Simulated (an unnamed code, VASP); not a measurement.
Two plane-wave programs on SiC

```
Si C
1.0
     3.07577    0.00000    0.00000
    -1.53789    2.66370    0.00000
     0.00000    0.00000    5.07277
Si C
2 2
Direct
  0.33333 0.66667 0.00485
  0.66667 0.33333 0.50485
  0.33333 0.66667 0.38015
  0.66667 0.33333 0.88015
```

Change from the starting cell: z stretched by +0.5 %, x and y held, PAW files.

Alike in both runs: functional PBEsol; k mesh 8 × 8 × 6; no spin polarisation.

The unnamed code relaxed the structure, and its values are those at the end. VASP's run is a single point on that final structure, the one shown.

```csv
,VASP,unnamed code
version,VASP 6.6.1,unnamed code
potentials or method,"VASP PAW PBE potentials, release 64 (Si, C)","PAW with the unnamed code's default frozen-core files, scalar-relativistic"
plane-wave cutoff (eV),600,420
occupations,"gaussian, width 0.01 eV",fixed
valence electrons in the cell,16,16
```

```tsv
	VASP	unnamed code	unnamed code less VASP
gap on the k mesh at the Fermi level (eV)	2.34	2.35	+0.010
pressure (GPa)	-0.8	-1.1	-0.22
```

VASP's potentials were made for PBE, not for PBEsol.

Time and hardware:

|  | unnamed code | VASP |
| --- | --- | --- |
| wall time | 3.5 s | not given |
| run on | 2 threads | 1 core |
| processor | Arm Neoverse V1 | Intel Xeon 8259CL |
| launch command | `dft run input.yaml --threads 2 --pin off --max-ram 6144MiB --backend cpu --events-out ev --progress --plain --runs-dir out` | `mpirun -np 1 vasp_std > vasp.out` |

Each time is that of a single run on a shared host, so it is rough. The unnamed code's time covers its whole relaxation, of 3 steps. The unnamed code was a development build. These times show the scale of the cost.
